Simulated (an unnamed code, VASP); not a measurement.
**Two plane-wave programs on CsCl**

```xyz
2
Lattice="4.2000 0.0000 0.0000 0.0000 4.2000 0.0000 0.0000 0.0000 4.2000" Properties=species:S:1:pos:R:3 pbc="T T T"
Cs    0.0346    0.0346    0.0346
Cl    2.1000    2.1000    2.1000
```

Alike in both runs: task single point; functional PBE0; k mesh 4 × 4 × 4; occupations fermi-dirac, width 0.05 eV; no spin polarisation.

|  | VASP | unnamed code |
| --- | --- | --- |
| version | VASP 6.6.1 | unnamed-code development build |
| potentials or method | VASP PAW PBE potentials, release 64 (Cs_sv, Cl), cutoff 520 eV | plane waves, PAW datasets (generated soft set 1) |
| valence electrons in the cell | 16 | 16 |

|  | VASP | unnamed code | unnamed code less VASP |
| --- | --- | --- | --- |
| gap on the k mesh at the Fermi level (eV) | 7.05 | 7.05 | -0.001 |
| rms of the force components (eV/Å) | 0.020 | 0.020 | -0.0003 |

Atom by atom the forces differ by 0.000 eV/Å (rms over components).

Neither program's run includes spin-orbit coupling.

The command was `mpirun -np 1 vasp_std > vasp.out`.
